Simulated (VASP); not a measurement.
# HfS2 in VASP: single point with PBE+D3(BJ)

Aim: the single point of HfS2 with PBE+D3(BJ).

All numbers are computed with VASP 6.6.1; they aren't measurements. Logs are shortened: lines on timing, memory, paths and dates and some standing lists are left out, and cuts for length are marked.

**1. The cell of the first run**

The cell holds a slab with vacuum, 9 atoms: a = 6.340 Å, b = 6.340 Å, c = 21.080 Å, α = 90.00°, β = 90.00°, γ = 120.00°.

**2. Single point, PBE+D3(BJ)**

INCAR

```
  PREC = Accurate
  ENCUT = 400
  EDIFF = 1E-6
  ISMEAR = 0
  SIGMA = 0.04
  LREAL = False
  LASPH = True
  NELM = 120
  ALGO = Normal
  ISIF = 2
  LWAVE = False
  LCHARG = True
  LDIPOL = True
  IDIPOL = 3
  DIPOL = 0.5 0.5 0.423
  GGA = PE
  IVDW = 12
  LELF = True
  LVHAR = True
  LVACPOTAV = True
  NBANDS = 43
  GGA_COMPAT = False
  NELMDL = -8
```

KPOINTS

```
Automatic mesh
0
Gamma
  6 6 1
```

POSCAR

```
HfS2
1.0
    0.0000000000      6.3396550183      0.0000000000
   -5.4903022971     -3.1698275091      0.0000000000
    0.0000000000      0.0000000000     21.0800000000
S Hf
6 3
Direct
    0.6666670000      0.6666670000      0.3547785385
    0.3339639198      1.0000847159      0.3547809366
    1.0005533269      0.3339989568      0.3547842799
    0.3334487155      0.3330827039      0.4909873981
    1.0001330729      0.6671981892      0.4909919505
    0.6675541763      1.0004772393      0.4909886046
    0.3337225660      0.6669137662      0.4231596862
    0.0003848905      0.0002475621      0.4226254899
    0.6670392464      0.3335851056      0.4226253128
```

Potentials or basis: VASP PAW PBE potentials, release 64 (S, Hf_pv).

Started as:

```bash
$ cat potpaw_PBE.64/S/POTCAR potpaw_PBE.64/Hf_pv/POTCAR > POTCAR
$ mpirun -np 1 vasp_std > vasp.out
```

OUTCAR:

```text
PREC = Accurate
   ENCUT = 400
   EDIFF = 1E-6
   ISMEAR = 0
   LREAL = False
   LASPH = True
   NELM = 120
   ISIF = 2
   GGA = PE
   IVDW = 12
   NELMDL = -8
 IVDW          = 12

 ion  position               nearest neighbor table
   1  0.667  0.667  0.355-   9 2.55   8 2.55   7 2.56
   2  0.334  0.000  0.355-   9 2.55   8 2.55   7 2.56
   3  0.001  0.334  0.355-   9 2.55   8 2.55   7 2.56
   4  0.333  0.333  0.491-   7 2.55   8 2.56   9 2.56
   5  0.000  0.667  0.491-   7 2.55   8 2.56   9 2.56
   6  0.668  0.000  0.491-   7 2.55   8 2.56   9 2.56
   7  0.334  0.667  0.423-   4 2.55   6 2.55   5 2.55   3 2.56   2 2.56   1 2.56   9 3.66   8 3.66
                             8 3.66   9 3.66   8 3.66   9 3.66
   8  0.000  0.000  0.423-   1 2.55   3 2.55   2 2.55   5 2.56   6 2.56   4 2.56   9 3.66   9 3.66
                             7 3.66   7 3.66   7 3.66   9 3.66
   9  0.667  0.334  0.423-   1 2.55   2 2.55   3 2.55   4 2.56   5 2.56   6 2.56   7 3.66   8 3.66
                             8 3.66   7 3.66   8 3.66   7 3.66

  LATTYP: Found a hexagonal cell.
 ALAT       =     6.3396550183
 C/A-ratio  =     3.3251020661

  Lattice vectors:

 A1 = (   0.0000000000,   6.3396550183,   0.0000000000)
 A2 = (  -5.4903022971,  -3.1698275091,   0.0000000000)
 A3 = (   0.0000000000,   0.0000000000,  21.0800000000)

Analysis of symmetry for initial positions (statically):
=====================================================================
 Subroutine PRICEL returns:
 Original cell was already a primitive cell.

 Routine SETGRP: Setting up the symmetry group for a
 hexagonal supercell.

 Subroutine GETGRP returns: Found  1 space group operations
 (whereof  1 operations were pure point group operations)
 out of a pool of 24 trial point group operations.

The static configuration has the point symmetry C_1 .

Analysis of symmetry for dynamics (positions and initial velocities):
=====================================================================
 Subroutine PRICEL returns:
 Original cell was already a primitive cell.

 Routine SETGRP: Setting up the symmetry group for a
 hexagonal supercell.

 Subroutine GETGRP returns: Found  1 space group operations
 (whereof  1 operations were pure point group operations)
 out of a pool of 24 trial point group operations.

The dynamic configuration has the point symmetry C_1 .

 Subroutine INISYM returns: Found  1 space group operations
 (whereof  1 operations are pure point group operations),
 and found     1 'primitive' translations

----------------------------------------------------------------------------------------

                                     Primitive cell

[... 115 lines left out ...]
   EFERMI_NEDOS =   21; number of points for ismear=-14 and -15
   IALGO  =     38    algorithm
   IMIX   =      4    mixing-type and parameters
     AMIX     =   0.40;   BMIX     =  1.00
     AMIX_MAG =   1.60;   BMIX_MAG =  1.00
  volume/ion in A,a.u.               =      81.52       550.16
  Fermi-wavevector in a.u.,A,eV,Ry     =   0.733520  1.386152  7.320637  0.538052
  Thomas-Fermi vector in A             =   1.826249
   LORBIT       =      0    0 simple, 1 ext, 2 COOP (PROOUT), +10 PAW based schemes
   GGA     = PE    functional components
   LHFCALC =     F    Hartree Fock is set to
   AEXX    =    0.0000 exact exchange contribution
   IVDW    =    12    specifies the selected vdW correction
   LEPSILON=     F    determine dielectric tensor
   LRPA    =     F    only Hartree local field effects (RPA)
 non-spin polarized calculation
 Gauss-broadening in eV      SIGMA  =   0.04
  energy-cutoff  :      400.00
  volume of cell :      733.72
 maximum number of plane-waves:     13354
 NGX is ok and might be reduce to    42
   NGX = 21   NGY = 21   NGZ = 69

 dipolmoment           0.000000      0.000000     -0.000001 electrons x Angstroem

 number of electron      66.0000004 magnetization

 dipolmoment           0.000000      0.000000      0.002175 electrons x Angstroem

 Free energy of the ion-electron system (eV)
  ---------------------------------------------------
  ext. energy  EPLUGINS =         0.00000000
  ---------------------------------------------------
  free energy    TOTEN  =       -68.76451021 eV

  energy without entropy =      -68.76451021  energy(sigma->0) =      -68.76451021

 E-fermi :  -3.6021     XC(G=0):  -3.1092

 val. band max:       -3.8112391212   @ k =   0.0000   0.0000   0.0000
 cond. band min:      -2.4435417517   @ k =   0.5000   0.0000   0.0000
 fundamental gap:      1.3676973694
 Fermi energy:        -3.6020537730

 k-point     1 :       0.0000    0.0000    0.0000
  band No.  band energies     occupation
      1     -34.4861      2.00000
      2     -34.4861      2.00000
      3     -34.4849      2.00000
      4     -34.4848      2.00000
      5     -34.4745      2.00000
      6     -34.4371      2.00000
[... 909 lines left out ...]
     42       0.1741      0.00000
     43       1.9093      0.00000

------------------------ aborting loop because EDIFF is reached ----------------------------------------

 Edisp (eV)   -2.01426

 E8    (eV) :    -0.9238

  FORCE on cell =-STRESS in cart. coord.  units (eV):
  Direction    XX          YY          ZZ          XY          YZ          ZX
  --------------------------------------------------------------------------------------
  -------------------------------------------------------------------------------------
  Total      -3.10929    -3.11149    -0.54873     0.00013     0.00356     0.00044
  in kB      -6.78952    -6.79433    -1.19822     0.00028     0.00777     0.00095
  external pressure =       -4.93 kB  Pullay stress =        0.00 kB

 VOLUME and BASIS-vectors are now :
 -----------------------------------------------------------------------------
  energy-cutoff  :      400.00
  volume of cell :      733.72
      direct lattice vectors                 reciprocal lattice vectors
     0.000000000  6.339655018  0.000000000    -0.091069667  0.157737290  0.000000000
    -5.490302297 -3.169827509  0.000000000    -0.182139333  0.000000000  0.000000000
     0.000000000  0.000000000 21.080000000     0.000000000  0.000000000  0.047438330

 POSITION                                       TOTAL-FORCE (eV/Angst)
 -----------------------------------------------------------------------------------
     -3.66020      2.11322      7.47873        -0.008047     -0.005454      0.038707
     -0.00047      2.11695      7.47878         0.007580     -0.004636      0.038582
     -1.83376     -1.05521      7.47885         0.000415      0.008712      0.038270
     -1.82872      1.05814     10.35001        -0.006564      0.006884     -0.067472
     -3.66312     -2.11406     10.35011         0.009732      0.003518     -0.068536
     -0.00262      4.23055     10.35004        -0.002901     -0.009302     -0.068067
     -3.66156      0.00168      8.92021        -0.000375     -0.000637      0.014834
     -0.00136      0.00166      8.90895         0.000031     -0.000172      0.027881
     -1.83148      3.17139      8.90894         0.000127      0.001087      0.045801
 -----------------------------------------------------------------------------------
    total drift:                                0.000153     -0.000183     -0.000323

  FREE ENERGIE OF THE ION-ELECTRON SYSTEM (eV)
  ---------------------------------------------------
  free  energy   TOTEN  =       -70.7787694773 eV

  energy  without entropy=      -70.7787694773  energy(sigma->0) =      -70.77876948

 vacuum level on the upper side and lower side of the slab         2.628         2.617
```

OSZICAR:

```text
N       E                     dE             d eps       ncg     rms          rms(c)
DAV:   1     0.397570858051E+03    0.39757E+03   -0.24938E+04  2200   0.940E+02
DAV:   2    -0.173877961319E+02   -0.41496E+03   -0.40443E+03  2388   0.219E+02
DAV:   3    -0.727814276159E+02   -0.55394E+02   -0.55034E+02  1976   0.763E+01
[... 21 lines left out ...]
DAV:  25    -0.687645033982E+02   -0.82622E-05   -0.34290E-07  1347   0.139E-03    0.131E-03
DAV:  26    -0.687645063618E+02   -0.29636E-05   -0.11445E-07  1324   0.761E-04    0.676E-04
DAV:  27    -0.687645083589E+02   -0.19972E-05   -0.40758E-08  1282   0.504E-04    0.950E-04
DAV:  28    -0.687645099245E+02   -0.15656E-05   -0.44874E-08  1301   0.496E-04    0.799E-04
DAV:  29    -0.687645102063E+02   -0.28181E-06   -0.90728E-09  1037   0.285E-04
   1 F= -.70778769E+02 E0= -.70778769E+02  d E =-.165113E-14
```

stdout:

```text
POSCAR found type information on POSCAR S Hf
 POSCAR found :  2 types and       9 ions
 scaLAPACK will be used
 LDA part: xc-table for (Slater+PW92), standard interpolation
 POSCAR, INCAR and KPOINTS ok, starting setup
 FFT: planning ... GRIDC
 FFT: planning ... GRID_SOFT
 FFT: planning ... GRID
 WAVECAR not read
 entering main loop
 -----------------------------------------------------------------------------
|                                                                             |
|           W    W    AA    RRRRR   N    N  II  N    N   GGGG   !!!           |
|           W    W   A  A   R    R  NN   N  II  NN   N  G    G  !!!           |
|           W    W  A    A  R    R  N N  N  II  N N  N  G       !!!           |
|           W WW W  AAAAAA  RRRRR   N  N N  II  N  N N  G  GGG   !            |
|           WW  WW  A    A  R   R   N   NN  II  N   NN  G    G                |
|           W    W  A    A  R    R  N    N  II  N    N   GGGG   !!!           |
|                                                                             |
|     Did not find any points to average over, which means that no vacuum     |
|     field-free region was found. Please increase the size of  your cell     |
|     in the dimension of the dipole correction to obtain accurate            |
|     workfunction values.                                                    |
|                                                                             |
 -----------------------------------------------------------------------------
```

It took 26 min on 1 thread of Intel Xeon 8259CL, shared host; peak memory 0.71 GiB.

Results:

* Free energy: -70.7788 eV
* Largest force: 0.069 eV/Å
* Band gap on the k mesh: 1.37 eV
* Dispersion energy per atom: -0.224 eV

Forces in eV/Å, atoms in the order of the input:
```
S   -0.008 -0.005  0.039
S    0.008 -0.005  0.039
S    0.000  0.009  0.038
S   -0.007  0.007 -0.067
S    0.010  0.004 -0.069
S   -0.003 -0.009 -0.068
Hf   0.000 -0.001  0.015
Hf   0.000  0.000  0.028
Hf   0.000  0.001  0.046
```

Caveat: spin-orbit coupling is left out, which moves the levels of the heavy elements.
